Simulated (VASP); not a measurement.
# Si6Ge in VASP: notebook

Si6Ge is run at these levels: PBE; tasks: single point.

All numbers are computed with VASP 6.6.1; they aren't measurements. Logs are shortened: lines on timing, memory, paths and dates and some standing lists are left out, and cuts for length are marked.

## 1. The cell of the first run

The typed cell holds 7 atoms: a = 5.228 Å, b = 5.228 Å, c = 4.908 Å, α = 90.00°, β = 90.00°, γ = 120.00°.

The cell was generated, and may not be a known phase.

## 2. Single point, PBE

INCAR

```
SYSTEM = Si6Ge
  PREC = Accurate
  ENCUT = 500
  EDIFF = 1E-6
  ISMEAR = 0
  SIGMA = 0.2
  LREAL = .False.
  LASPH = .True.
  NELM = 120
  ALGO = Normal
  ISIF = 2
  LWAVE = .False.
  LCHARG = .True.
  GGA = PE
  LELF = .True.
  LVHAR = .True.
  NBANDS = 28
  GGA_COMPAT = .False.
```

KPOINTS

```
Automatic mesh
0
Gamma
  4 4 3
  0 0 0
```

POSCAR

```
Si6Ge
1.0
    5.2278387864      0.0000000000      0.0000000000
   -2.6139193932      4.5274411959      0.0000000000
    0.0000000000      0.0000000000      4.9080152604
Si Ge
6 1
Direct
    0.1666349076      0.8333650924      0.2499645307
    0.1666349076      0.3332698151      0.2499645307
    0.6667301849      0.8333650924      0.2499645307
    0.1666349076      0.8333650924      0.7500354693
    0.1666349076      0.3332698151      0.7500354693
    0.6667301849      0.8333650924      0.7500354693
    0.6666666667      0.3333333333      0.5000000000
```

Potentials or basis: VASP PAW PBE potentials, release 64 (Si, Ge_d).

Launch:

```
$ cat potpaw_PBE.64/Si/POTCAR potpaw_PBE.64/Ge_d/POTCAR > POTCAR
$ mpirun -np 1 vasp_std > vasp.out
```

OUTCAR:

```text
SYSTEM = Si6Ge
   PREC = Accurate
   ENCUT = 500
   EDIFF = 1E-6
   ISMEAR = 0
   LREAL = .False.
   LASPH = .True.
   NELM = 120
   ISIF = 2
   GGA = PE

 ion  position               nearest neighbor table
   1  0.167  0.833  0.250-   4 2.45   4 2.45   2 2.61   3 2.61   2 2.61   3 2.61   7 2.89   7 2.89

   2  0.167  0.333  0.250-   5 2.45   5 2.45   3 2.61   1 2.61   3 2.61   1 2.61   7 2.89   7 2.89

   3  0.667  0.833  0.250-   6 2.45   6 2.45   2 2.61   1 2.61   2 2.61   1 2.61   7 2.89   7 2.89

   4  0.167  0.833  0.750-   1 2.45   1 2.45   5 2.61   6 2.61   5 2.61   6 2.61   7 2.89   7 2.89

   5  0.167  0.333  0.750-   2 2.45   2 2.45   6 2.61   4 2.61   6 2.61   4 2.61   7 2.89   7 2.89

   6  0.667  0.833  0.750-   3 2.45   3 2.45   5 2.61   4 2.61   5 2.61   4 2.61   7 2.89   7 2.89

   7  0.667  0.333  0.500-   3 2.89   6 2.89   1 2.89   4 2.89   1 2.89   4 2.89   3 2.89   6 2.89
                             5 2.89   2 2.89   2 2.89   5 2.89

  LATTYP: Found a hexagonal cell.
 ALAT       =     5.2278387864
 C/A-ratio  =     0.9388229938

  Lattice vectors:

 A1 = (   5.2278387864,   0.0000000000,   0.0000000000)
 A2 = (  -2.6139193932,   4.5274411959,   0.0000000000)
 A3 = (   0.0000000000,   0.0000000000,   4.9080152604)

Analysis of symmetry for initial positions (statically):
=====================================================================
 Subroutine PRICEL returns:
 Original cell was already a primitive cell.

 Routine SETGRP: Setting up the symmetry group for a
 hexagonal supercell.

 Subroutine GETGRP returns: Found 12 space group operations
 (whereof 12 operations were pure point group operations)
 out of a pool of 24 trial point group operations.

The static configuration has the point symmetry D_3h.

Analysis of symmetry for dynamics (positions and initial velocities):
=====================================================================
 Subroutine PRICEL returns:
 Original cell was already a primitive cell.

 Routine SETGRP: Setting up the symmetry group for a
 hexagonal supercell.

 Subroutine GETGRP returns: Found 12 space group operations
 (whereof 12 operations were pure point group operations)
 out of a pool of 24 trial point group operations.

The dynamic configuration has the point symmetry D_3h.

 Subroutine INISYM returns: Found 12 space group operations
 (whereof 12 operations are pure point group operations),
 and found     1 'primitive' translations

----------------------------------------------------------------------------------------

                                     Primitive cell

  volume of cell :     116.1665

  direct lattice vectors                    reciprocal lattice vectors
     5.227838786  0.000000000  0.000000000     0.191283634  0.110437657  0.000000000
    -2.613919393  4.527441196  0.000000000     0.000000000  0.220875315  0.000000000
     0.000000000  0.000000000  4.908015260     0.000000000  0.000000000  0.203748348

  length of vectors
     5.227838786  5.227838786  4.908015260     0.220875315  0.220875315  0.203748348

  position of ions in fractional coordinates (direct lattice)
     0.166634908  0.833365092  0.249964531
     0.166634908  0.333269815  0.249964531
     0.666730185  0.833365092  0.249964531
     0.166634908  0.833365092  0.750035469
     0.166634908  0.333269815  0.750035469
     0.666730185  0.833365092  0.750035469
     0.666666667  0.333333333  0.500000000

  ion indices of the primitive-cell ions
   primitive index   ion index
                 1           1
                 2           2
                 3           3
                 4           4
                 5           5
                 6           6
                 7           7

----------------------------------------------------------------------------------------

 KPOINTS: Automatic mesh

Automatic generation of k-mesh.
 Grid dimensions read from file:
 generate k-points for:    4    4    3

 Generating k-lattice:

  Cartesian coordinates                     Fractional coordinates (reciprocal lattice)
     0.047820908  0.027609414  0.000000000     0.250000000  0.000000000  0.000000000
     0.000000000  0.055218829  0.000000000     0.000000000  0.250000000  0.000000000
     0.000000000  0.000000000  0.067916116     0.000000000  0.000000000  0.333333333

  Length of vectors
     0.055218829  0.055218829  0.067916116

  Shift w.r.t. Gamma in fractional coordinates (k-lattice)
     0.000000000  0.000000000  0.000000000

 Subroutine IBZKPT returns following result:
 ===========================================

 Found      8 irreducible k-points:

 Following reciprocal coordinates:
            Coordinates               Weight
  0.000000  0.000000  0.000000      1.000000
  0.250000 -0.000000  0.000000      6.000000
  0.500000 -0.000000  0.000000      3.000000
  0.250000  0.250000  0.000000      6.000000
  0.000000  0.000000  0.333333      2.000000
  0.250000 -0.000000  0.333333     12.000000
  0.500000 -0.000000  0.333333      6.000000
  0.250000  0.250000  0.333333     12.000000
   k-points           NKPTS =      8   k-points in BZ     NKDIM =      8   number of bands    NBANDS=     28
   number of dos      NEDOS =    301   number of ions     NIONS =      7
   total plane-waves  NPLWV =  57600
   dimension x,y,z NGX =    40 NGY =   40 NGZ =   36
   dimension x,y,z NGXF=    80 NGYF=   80 NGZF=   72
   ions per type =               6   1
   NGX,Y,Z   is equivalent  to a cutoff of  12.72, 12.72, 12.19 a.u.
   NGXF,Y,Z  is equivalent  to a cutoff of  25.44, 25.44, 24.39 a.u.
 SYSTEM =  Si6Ge
   PREC   = accura    normal or accurate (medium, high low for compatibility)
   ISTART =      0    job   : 0-new  1-cont  2-samecut
   ICHARG =      2    charge: 1-file 2-atom 10-const
   ISPIN  =      1    spin polarized calculation?
   LNONCOLLINEAR =      F non collinear calculations
   LSORBIT =      F    spin-orbit coupling
   LASPH  =      T    aspherical Exc in radial PAW
   ENCUT  =  500.0 eV  36.75 Ry    6.06 a.u.   9.53  9.53  8.95*2*pi/ulx,y,z
   NELM   =    120;   NELMIN=  2; NELMDL= -5     # of ELM steps
   EDIFF  = 0.1E-05   stopping-criterion for ELM
   LREAL  =      F    real-space projection
   EDIFFG = 0.1E-04   stopping-criterion for IOM
   NSW    =      0    number of steps for IOM
   IBRION =     -1    ionic relax: 0-MD 1-quasi-New 2-CG
   NFREE  =      0    steps in history (QN), initial steepest desc. (CG)
   ISIF   =      2    stress and relaxation
   ISYM   =      2    0-nonsym 1-usesym 2-fastsym
   POTIM  = 0.5000    time-step for ionic-motion
   TEBEG  =    0.0;   TEEND  =   0.0 temperature during run
   PSTRESS=    0.0 pullay stress
   NELECT =      38.0000    total number of electrons
   NUPDOWN=      -1.0000    fix difference up-down
   EMIN   =  10.00;   EMAX   =-10.00  energy-range for DOS
   EFERMI =   0.00;   METHOD = LEGACY
   ISMEAR =     0;   SIGMA  =   0.20  broadening in eV -4-tet -1-fermi 0-gaus
   EFERMI_NEDOS =   21; number of points for ismear=-14 and -15
   IALGO  =     38    algorithm
   IMIX   =      4    mixing-type and parameters
     AMIX     =   0.40;   BMIX     =  1.00
     AMIX_MAG =   1.60;   BMIX_MAG =  1.00
  volume/ion in A,a.u.               =      16.60       111.99
  Fermi-wavevector in a.u.,A,eV,Ry     =   1.128000  2.131611 17.311832  1.272384
  Thomas-Fermi vector in A             =   2.264688
   LORBIT       =      0    0 simple, 1 ext, 2 COOP (PROOUT), +10 PAW based schemes
   GGA     = PE    functional components
   LHFCALC =     F    Hartree Fock is set to
   AEXX    =    0.0000 exact exchange contribution
   IVDW    =     0    specifies the selected vdW correction
   LEPSILON=     F    determine dielectric tensor
   LRPA    =     F    only Hartree local field effects (RPA)
 non-spin polarized calculation
 Gauss-broadening in eV      SIGMA  =   0.20
  energy-cutoff  :      500.00
  volume of cell :      116.17
 maximum number of plane-waves:      2988
 NGX is ok and might be reduce to    40

 number of electron      38.0000002 magnetization

 Free energy of the ion-electron system (eV)
  ---------------------------------------------------
  ext. energy  EPLUGINS =         0.00000000
  ---------------------------------------------------
  free energy    TOTEN  =       -34.57735869 eV

  energy without entropy =      -34.52574797  energy(sigma->0) =      -34.55155333

 E-fermi :   8.0837     XC(G=0): -10.6487

 val. band max:        7.9793509850   @ k =   0.2500   0.2500   0.0000
 cond. band min:       8.0954061123   @ k =   0.2500   0.2500   0.0000
 fundamental gap:      0.1160551272
 Fermi energy:         8.0837326261

 k-point     1 :       0.0000    0.0000    0.0000
  band No.  band energies     occupation
      1     -16.7374      2.00000
      2     -16.7374      2.00000
      3     -16.7327      2.00000
      4     -16.7327      2.00000
      5     -16.7280      2.00000
      6      -5.4501      2.00000
[... 20 lines left out ...]
     27      13.7893      0.00000
     28      14.9939      0.00000

 k-point     2 :       0.2500   -0.0000    0.0000
  band No.  band energies     occupation
      1     -16.7374      2.00000
      2     -16.7371      2.00000
      3     -16.7329      2.00000
      4     -16.7327      2.00000
      5     -16.7278      2.00000
      6      -5.0226      2.00000
[... 20 lines left out ...]
     27      11.7552      0.00000
     28      14.5609      0.00000

 k-point     3 :       0.5000   -0.0000    0.0000
  band No.  band energies     occupation
      1     -16.7374      2.00000
      2     -16.7366      2.00000
      3     -16.7330      2.00000
      4     -16.7328      2.00000
      5     -16.7275      2.00000
      6      -3.9693      2.00000
[... 120 lines left out ...]
      3     -16.7331      2.00000
      4     -16.7329      2.00000
      5     -16.7273      2.00000
      6      -3.3254      2.00000
[... 20 lines left out ...]
     27      11.9854      0.00000
     28      12.4991      0.00000

 k-point     8 :       0.2500    0.2500    0.3333
  band No.  band energies     occupation
      1     -16.7372      2.00000
      2     -16.7368      2.00000
      3     -16.7331      2.00000
      4     -16.7330      2.00000
      5     -16.7273      2.00000
      6      -3.5916      2.00000
[... 20 lines left out ...]
     27      12.7805      0.00000
     28      12.8945      0.00000

------------------------ aborting loop because EDIFF is reached ----------------------------------------

  FORCE on cell =-STRESS in cart. coord.  units (eV):
  Direction    XX          YY          ZZ          XY          YZ          ZX
  --------------------------------------------------------------------------------------
  -------------------------------------------------------------------------------------
  Total       -0.1676180     -0.1676180      0.2214841      0.0000000     -0.0000000     -0.0000000
  in kB       -2.3118007     -2.3118007      3.0547260      0.0000000     -0.0000000     -0.0000000
  external PRESSURE =      -0.5229585 kB  Pullay stress =       0.0000000 kB

 VOLUME and BASIS-vectors are now :
 -----------------------------------------------------------------------------
  energy-cutoff  :      500.00
  volume of cell :      116.17
      direct lattice vectors                 reciprocal lattice vectors
     5.227838786  0.000000000  0.000000000     0.191283634  0.110437657  0.000000000
    -2.613919393  4.527441196  0.000000000     0.000000000  0.220875315  0.000000000
     0.000000000  0.000000000  4.908015260     0.000000000  0.000000000  0.203748348

 POSITION                                       TOTAL-FORCE (eV/Angst)
 -----------------------------------------------------------------------------------
     -1.30721      3.77301      1.22683         0.002411     -0.001392     -0.000819
      0.00000      1.50886      1.22683        -0.000000      0.002784     -0.000819
      1.30721      3.77301      1.22683        -0.002411     -0.001392     -0.000819
     -1.30721      3.77301      3.68119         0.002411     -0.001392      0.000819
      0.00000      1.50886      3.68119        -0.000000      0.002784      0.000819
      1.30721      3.77301      3.68119        -0.002411     -0.001392      0.000819
      2.61392      1.50915      2.45401        -0.000000      0.000000     -0.000000
 -----------------------------------------------------------------------------------
    total drift:                               -0.000002      0.000001      0.000000

  FREE ENERGIE OF THE ION-ELECTRON SYSTEM (eV)
  ---------------------------------------------------
  free  energy   TOTEN  =       -34.5773586912 eV

  energy  without entropy=      -34.5257479740  energy(sigma->0) =      -34.55155333
```

Wall time 37 s (1 thread of Intel Xeon (Emerald Rapids), shared host); peak memory 0.23 GiB.

What came out:

- Free energy: -34.5774 eV
- Pressure: -0.1 GPa
- Band gap on the k mesh: zero (bands 19 and 20 overlap by 0.93 eV)

Forces in eV/Å, atoms in the order of the input:
```
Si   0.002 -0.001 -0.001
Si   0.000  0.003 -0.001
Si  -0.002 -0.001 -0.001
Si   0.002 -0.001  0.001
Si   0.000  0.003  0.001
Si  -0.002 -0.001  0.001
Ge   0.000  0.000  0.000
```

Levels at points of the mesh, in eV from the Fermi level:
| k point | band 17 | band 18 | band 19 | band 20 | band 21 | band 22 |
| --- | --- | --- | --- | --- | --- | --- |
| (0.00, 0.00, 0.00) | -2.06 | -1.14 | -1.14 | -0.42 | -0.42 | 0.72 |
| (0.50, 0.00, 0.00) | -2.41 | -1.26 | -0.92 | -0.85 | 0.91 | 2.26 |

Caveat: the k points lie up to 0.43 Å⁻¹ apart, too coarse for converged energies and pressures of a metal.

[end of part 1 of 2]

The gap in the log of VASP goes by the Fermi energy; the results here count the filled bands.